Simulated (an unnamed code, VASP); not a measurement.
# One calculation of SrTi2O4, two programs

File INCAR:

```
ALGO     = Normal         # electronic algorithm
EDIFF    = 1E-7           # SCF threshold, eV
EDIFFG   = -0.08          # ionic threshold
ENCUT    = 1340           # plane-wave cutoff, eV
GGA      = PE             # functional
GGA_COMPAT= F            
IBRION   = 2              # ionic algorithm
ISIF     = 3              # what is computed and relaxed
ISMEAR   = 0              # smearing method
ISPIN    = 2              # spin polarisation
LASPH    = T              # aspherical terms in the spheres
LCHARG   = F              # write CHGCAR
LMAXMIX  = 4              # l up to which the mixer works
LORBIT   = 11             # projections on sites
LREAL    = F              # projectors in reciprocal space
LWAVE    = F              # write WAVECAR
MAGMOM   = 0 1 1 0 0 0 0  # initial moments
NELM     = 200            # most SCF steps
NELMIN   = 4            
NSW      = 36             # ionic steps
PREC     = Accurate       # precision mode
SIGMA    = 0.15           # smearing width, eV
```

The input KPOINTS:

```
k-points
0
Gamma
  5 5 1
```

POSCAR

```
SrTi2O4
1.0
    2.9595843900      0.0000000000      0.0000000000
   -1.4797921900      2.5630752600      0.0000000000
    0.0000000000      0.0000000000     11.3579996300
Sr Ti O
1 2 4
Direct
    0.0000000000      0.0000000000      0.5000000000
    0.0000000000      0.0000000000      0.2469690000
    0.0000000000      0.0000000000      0.7530310000
    0.3333333300      0.6666666700      0.3704940100
    0.6666666700      0.3333333300      0.6295059900
    0.6666666700      0.3333333300      0.8714460100
    0.3333333300      0.6666666700      0.1285539900
```

Input for the unnamed code:

```yaml
crystal:
  lattice:
    - [2.95958439, 0.0, 0.0]
    - [-1.47979219, 2.56307526, 0.0]
    - [0.0, 0.0, 11.35799963]
  atoms:
    - { symbol: Sr, position: [0.0, 0.0, 0.5] }
    - { symbol: Ti, position: [0.0, 0.0, 0.246969], spin: 1.0 }
    - { symbol: Ti, position: [0.0, 0.0, 0.753031], spin: 1.0 }
    - { symbol: O, position: [0.33333333, 0.66666667, 0.37049401] }
    - { symbol: O, position: [0.66666667, 0.33333333, 0.62950599] }
    - { symbol: O, position: [0.66666667, 0.33333333, 0.87144601] }
    - { symbol: O, position: [0.33333333, 0.66666667, 0.12855399] }
basis:
  ecutwfc: 420
kpoints:
  mp_grid: { grid: [5, 5, 1] }
hamiltonian:
  xc: pbe
scf:
  occupations: { method: gaussian, width: 0.15 }
  lower_state_search: "off"
output:
  forces: true
  stress: true
  eigenvalues: true
  populations: true
magnetization:
  spin_polarized: true
relax:
  adjacent_minimum: "off"
  f_tol: 0.08
  max_steps: 16
  cell: { stress_tol: 0.8 }
```

Change from the starting cell: species swapped into the LiTa2S4 type (P-3m1, No. 164).

Alike in both runs: task relaxation of cell and atoms; functional PBE; k mesh 5 × 5 × 1; occupations gaussian, width 0.15 eV; collinear spin.

```csv
,VASP,unnamed code
version,VASP 6.6.1,unnamed code
potentials or method,"VASP PAW PBE potentials, release 64 (Sr_sv, Ti_sv, O_h)","scalar-relativistic, plane waves, PAW"
plane-wave cutoff (eV),1340,420
valence electrons in the cell,58,58
```

The unnamed code gave:

| Item | Value |
| --- | --- |
| gap on the k mesh at the Fermi level, each at its own relaxed structure (eV) | none |
| net moment per atom (μB) | 0.22 |
| size of the moment on the site where the two differ most (μB) | 0.43 |
| relaxed volume (Å³/atom) | 13.04 |
| relaxed length of the cell vector where the two differ most in proportion (Å) | 11.715 |

**Question.** What did VASP give for the same quantities?

**Answer.** gap on the k mesh at the Fermi level, each at its own relaxed structure (eV): none; net moment per atom (μB): 0.22; size of the moment on the site where the two differ most (μB): 0.58; relaxed volume (Å³/atom): 13.27; relaxed length of the cell vector where the two differ most in proportion (Å): 11.949.

Site moments also hang on the region over which each program counts them. A gap of «none» marks a metal or a gap that the smearing closes.

The k mesh is coarse, so the values compare programs but aren't converged.

How long it took:

|  | unnamed code | VASP |
| --- | --- | --- |
| wall time | 16 s | not given |
| run on | 1 thread | 1 core |
| processor | Intel Xeon 6975P-C (Granite Rapids) | AMD EPYC 9R45 (Zen 5) |
| launch command | `dft run input.yaml --threads 1 --pin off --max-ram 2560MiB --backend cpu --events-out ev --progress --plain --runs-dir out` | `mpirun -np 1 vasp_std > vasp.out` |

Each time is that of a single run on a shared host, so it is rough. The unnamed code's time covers its whole relaxation, of 8 steps. The unnamed code was a development build. These times show the scale of the cost.
